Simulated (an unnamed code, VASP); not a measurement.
One calculation of Al4NF, two programs

The input INCAR:

```
PREC = Accurate
ENCUT = 600
EDIFF = 1E-6
ISMEAR = 0
SIGMA = 0.1
LREAL = False
LASPH = True
NELM = 150
ALGO = Normal
ISIF = 3
LWAVE = False
LCHARG = False
ISPIN = 2
MAGMOM = 0 0 0 0 1 1
LORBIT = 11
GGA = PE
IBRION = 2
NSW = 90
EDIFFG = -0.04
```

File KPOINTS:

```
Automatic mesh
0
Gamma
  6 6 4
```

POSCAR

```
Al4NF
1.0
    3.5167715200      0.0000000000      0.0000000000
    0.0000000000      3.5167715200      0.0000000000
    0.0000000000      0.0000000000      6.1809487300
Al N F
4 1 1
Direct
    0.5000000000      0.0000000000      0.0000000000
    0.0000000000      0.5000000000      0.0000000000
    0.0000000000      0.0000000000      0.2737000000
    0.0000000000      0.0000000000      0.7263000000
    0.5000000000      0.5000000000      0.5000000000
    0.0000000000      0.0000000000      0.0000000000
```

Input for the unnamed code:

```yaml
crystal:
  lattice:
    - [3.51677152, 0.0, 0.0]
    - [0.0, 3.51677152, 0.0]
    - [0.0, 0.0, 6.18094873]
  atoms:
    - { symbol: Al, position: [0.5, 0.0, 0.0] }
    - { symbol: Al, position: [0.0, 0.5, 0.0] }
    - { symbol: Al, position: [0.0, 0.0, 0.2737] }
    - { symbol: Al, position: [0.0, 0.0, 0.7263] }
    - { symbol: "N", position: [0.5, 0.5, 0.5], spin: 1.0 }
    - { symbol: F, position: [0.0, 0.0, 0.0], spin: 1.0 }
basis:
  ecutwfc: 420
kpoints:
  mp_grid: { grid: [6, 6, 4] }
hamiltonian:
  xc: pbe
scf:
  occupations: { method: gaussian, width: 0.1 }
  lower_state_search: "off"
output:
  forces: true
  stress: true
  eigenvalues: true
  populations: true
magnetization:
  spin_polarized: true
relax:
  adjacent_minimum: "off"
  f_tol: 0.04
  max_steps: 70
  cell: { stress_tol: 0.4 }
```

Change from the starting cell: species swapped into the AlTlF4 type (P4/mmm, No. 123).

Alike in both runs: task relaxation of cell and atoms; functional PBE; k mesh 6 × 6 × 4; occupations gaussian, width 0.1 eV; collinear spin.

```csv
,VASP,unnamed code
version,VASP 6.6.1,unnamed code
potentials or method,"VASP PAW PBE potentials, release 64 (Al, N, F)","scalar-relativistic, plane waves, PAW"
plane-wave cutoff (eV),600,420
valence electrons in the cell,24,24
```

VASP gave:

| Property | Result |
| --- | --- |
| gap on the k mesh at the Fermi level, each at its own relaxed structure (eV) | none |
| net moment per atom (μB) | 0.00 |
| size of the moment on the site where the two differ most (μB) | 0.00 |
| relaxed volume (Å³/atom) | 19.68 |
| relaxed length of the cell vector where the two differ most in proportion (Å) | 3.858 |

Question: What did the unnamed code give for the same quantities?

Answer: gap on the k mesh at the Fermi level, each at its own relaxed structure (eV): none; net moment per atom (μB): 0.30; size of the moment on the site where the two differ most (μB): 1.64; relaxed volume (Å³/atom): 21.49; relaxed length of the cell vector where the two differ most in proportion (Å): 4.005.

The net moments are unlike, so the other rows may belong to different states. Site moments also hang on the region over which each program counts them. A gap of «none» marks a metal or a gap that the smearing closes.

Noted on VASP's run: the volume moved by over 15 %.

How long it took:

- unnamed code: 241 s of wall time on 1 thread of an Intel Xeon at 2.5 GHz (Skylake/Cascade Lake), started by `dft run input.yaml --threads 1 --pin off --max-ram 2560MiB --backend cpu --events-out ev --progress --plain --runs-dir out`.

Each run was timed once on a shared host, so it is rough. The unnamed code's time covers its whole relaxation, of 15 steps. The unnamed code was a development build. These times show the scale of the cost.
